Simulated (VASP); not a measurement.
LiY3:

```
Y Li
1.0
     0.00000    3.89985    3.89985
     3.89985    0.00000    3.89985
     3.89985    3.89985    0.00000
Y Li
3 1
Direct
  0.50000 0.50000 0.50000
  0.75000 0.75000 0.75000
  0.25000 0.25000 0.25000
  0.00000 0.00000 0.00000
```

```yaml
Program: VASP 6.6.1
Task: relaxation of cell and atoms
Functional: PBE
Dispersion: D3(BJ)
Potentials_or_basis: VASP PAW PBE potentials, release 64 (Y_sv, Li_sv)
Cutoff: 600 eV
k_mesh: 6 × 6 × 6
Occupations: fermi-dirac, width 0.05 eV
Spin: no spin polarisation
```

At the start: pressure -1.4 GPa; volume 29.66 Å³/atom.

Task: How do energy, volume and symmetry change on relaxing?

Result: Over 7 steps the energy falls by 8.6 meV/atom and the volume is 28.12 Å³/atom (-5.2 %); space group Fm-3m (No. 225, to 0.1 Å) before and after.

Step by step:
```csv
step,energy change (eV),largest force (eV/Å),pressure (GPa),volume (Å³)
1,0.0000,0.0000,-1.42,118.62
2,-0.0318,0.0000,-0.22,114.17
3,-0.0327,0.0000,-0.36,113.88
4,-0.0339,0.0000,-0.24,113.31
5,-0.0345,0.0000,0.21,112.17
6,-0.0345,0.0000,-0.12,112.69
7,-0.0346,0.0000,-0.01,112.50
```

Final structure:
```cif
data_structure
_symmetry_space_group_name_H-M 'P 1'
_symmetry_Int_Tables_number 1
_cell_length_a 5.4186
_cell_length_b 5.4186
_cell_length_c 5.4186
_cell_angle_alpha 60.000
_cell_angle_beta 60.000
_cell_angle_gamma 60.000
_cell_volume 112.50
loop_
_atom_site_label
_atom_site_type_symbol
_atom_site_fract_x
_atom_site_fract_y
_atom_site_fract_z
_atom_site_occupancy
Y1 Y 0.50000 0.50000 0.50000 1
Y2 Y 0.75000 0.75000 0.75000 1
Y3 Y 0.25000 0.25000 0.25000 1
Li1 Li 0.00000 0.00000 0.00000 1
```

Caveat: the cutoff is under 1.25 times the usual one of these potentials, so pressure, stress and relaxed cells hold a basis-set (Pulay) error.

The PBE+D3(BJ) cell relaxation behind this (4 atoms in its input) took 19 min of wall time on one MPI rank of Intel Xeon Platinum 8488C (Sapphire Rapids). The command was `mpirun -np 1 vasp_std > vasp.out`. The host was shared with other jobs.
